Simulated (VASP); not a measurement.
MnO2:

```
Mn O
1.0
     2.97625    0.00000    0.00000
    -1.48813    2.57751    0.00000
     0.00000    0.00000    4.70269
Mn O
1 2
Direct
  0.00000 0.00000 0.00000
  0.33333 0.66667 0.20712
  0.66667 0.33333 0.79288
```

* Program: VASP 6.6.1
* Task: relaxation of shape and atoms at fixed volume
* Functional: PBE
* Potentials or basis: VASP PAW PBE potentials, release 64 (Mn_sv, O)
* Cutoff: 700 eV
* k mesh: 10 × 10 × 6
* Occupations: gaussian, width 0.05 eV
* Spin: collinear spin
* Starting moments: [3.15, -0.15, -0.15] μB
* Hubbard terms: Mn d U = 3.9 eV

At the start: pressure -9.6 GPa; volume 12.03 Å³/atom.

**Question.** Where does the relaxation end?

**Answer.** Over 5 steps the energy falls by 29.1 meV/atom; space group P-3m1 (No. 164, to 0.1 Å) before and after; moment 3.00 μB per cell.

Step by step:
```csv
step,energy change (eV),largest force (eV/Å),pressure (GPa),volume (Å³)
1,0.0000,0.8060,-9.59,36.08
2,-0.0586,0.2705,-5.22,36.08
3,-0.0730,0.1674,-1.59,36.08
4,-0.0857,0.0563,-0.54,36.08
5,-0.0874,0.0052,-0.02,36.08
```

Final structure:
```
Mn O
1.0
     2.90608    0.00000    0.00000
    -1.45304    2.51674    0.00000
     0.00000    0.00000    4.93254
Mn O
1 2
Cartesian
  0.0000 0.0000 0.0000
  0.0000 1.6778 0.9527
  1.4530 0.8389 3.9798
```

Caveat: a cell with one magnetic atom can't hold antiferromagnetic order, which such compounds often take.

Cost: the PBE+U cell relaxation behind this (3 atoms in its input) needed 4.6 min (wall time) on one MPI rank of Intel Xeon 6975P-C (Granite Rapids). The command was `mpirun -np 1 vasp_std > vasp.out`. The host was shared with other jobs.
